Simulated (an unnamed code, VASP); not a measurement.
TlOsS2: VASP beside the unnamed code

INCAR

```
PREC = Accurate ; ENCUT = 520
EDIFF = 1E-6 ; ISMEAR = 0
SIGMA = 0.05 ; LREAL = F
LASPH = T ; NELM = 300
ALGO = All ; ISIF = 2
LWAVE = F ; LCHARG = F
ISPIN = 2 ; MAGMOM = 0 5 0 0
LORBIT = 11 ; LMAXMIX = 4
LDAU = T ; LDAUTYPE = 2
LDAUL = -1 2 -1 ; LDAUU = 0 4 0
LDAUJ = 0 0 0 ; LDAUPRINT = 1
GGA = CA ; NBANDS = 28
GGA_COMPAT = F ; ISEARCH = 1
KPAR = 4
```

The input KPOINTS:

```
regular mesh
0
Gamma
  6 6 6
```

POSCAR

```
TlOsS2
1.0
    1.9038912400      1.0992121200      6.9118517100
   -1.9038912400      1.0992121200      6.9118517100
    0.0000000000     -2.1984242400      6.9118517100
Tl Os S
1 1 2
Direct
    0.5000000000      0.5000000000      0.5000000000
    0.0000000000      0.0000000000      0.0000000000
    0.2667000000      0.2667000000      0.2667000000
    0.7333000000      0.7333000000      0.7333000000
```

Input for the unnamed code:

```yaml
crystal:
  lattice:
    - [1.90389124, 1.09921212, 6.91185171]
    - [-1.90389124, 1.09921212, 6.91185171]
    - [0.0, -2.19842424, 6.91185171]
  atoms:
    - { symbol: Tl, position: [0.5, 0.5, 0.5] }
    - { symbol: Os, position: [0.0, 0.0, 0.0], spin: 5.0 }
    - { symbol: S, position: [0.2667, 0.2667, 0.2667] }
    - { symbol: S, position: [0.7333, 0.7333, 0.7333] }
basis:
  ecutwfc: 420
  ecutrho_ratio: 4
kpoints:
  mp_grid: { grid: [6, 6, 6] }
hamiltonian:
  xc: lda
  hubbard: { sites: [{ site: 1, l: d, u_eff: 4.0 }] }
scf:
  occupations: { method: gaussian, width: 0.05 }
  lower_state_search: "off"
  max_iter: 150
output:
  forces: true
  stress: true
  eigenvalues: true
  populations: true
  hubbard: { sites: [{ site: 1, l: d }] }
magnetization:
  spin_polarized: true
```

Alike in both runs: task single point; functional LDA; k mesh 6 × 6 × 6; occupations gaussian, width 0.05 eV; collinear spin; Hubbard terms Os d U = 4.0 eV.

|  | VASP | unnamed code |
| --- | --- | --- |
| version | VASP 6.6.1 | unnamed code |
| potentials or method | VASP PAW LDA potentials, release 64 (Tl_d, Os, S) | scalar-relativistic, plane waves, PAW |
| plane-wave cutoff (eV) | 520 | 420 |
| valence electrons in the cell | 33 | 41 |

VASP gave:

```
pressure (GPa)                                                : -13.5
traceless stress, the component that is largest in VASP (GPa) : 0.68
rms of the force components (eV/Å)                            : 0.910
net moment per atom (μB)                                      : 0.22
size of the moment on the site where the two differ most (μB) : 1.19
```

Which values does the unnamed code return?

Pressure (GPa): -12.2; traceless stress, the component that is largest in VASP (GPa): 0.04; rms of the force components (eV/Å): 0.966; net moment per atom (μB): 0.25; size of the moment on the site where the two differ most (μB): 0.84.

LDA's correlation is that of Perdew and Zunger in VASP and of Perdew and Wang (1992) in the unnamed code. Site moments also hang on the region over which each program counts them. The programs project onto different local orbitals, so the same U acts differently, and such runs can settle in different states. Atom by atom the forces differ by 0.056 eV/Å (rms over components). VASP's potentials hold 33 valence electrons a cell and the unnamed code's 41, so a difference there can come from the potentials and not from the codes.

Neither program's run includes spin-orbit coupling.

Run times:

|  | VASP | unnamed code |
| --- | --- | --- |
| wall time | not given | 42 s |
| run on | 4 cores (one MPI rank each) | 2 threads |
| processor | Intel Xeon Platinum 8375C (Ice Lake) | Intel Xeon Platinum 8488C (Sapphire Rapids) |
| launch command | `mpirun -np 4 vasp_std > vasp.out` | `dft run input.yaml --threads 2 --pin off --max-ram 3072MiB --backend cpu --events-out ev --progress --plain --runs-dir out` |

Each run was timed once on a shared host, so it is rough. A run may also have computed things that aren't shown. The unnamed code was a development build. These times show the scale of the cost.
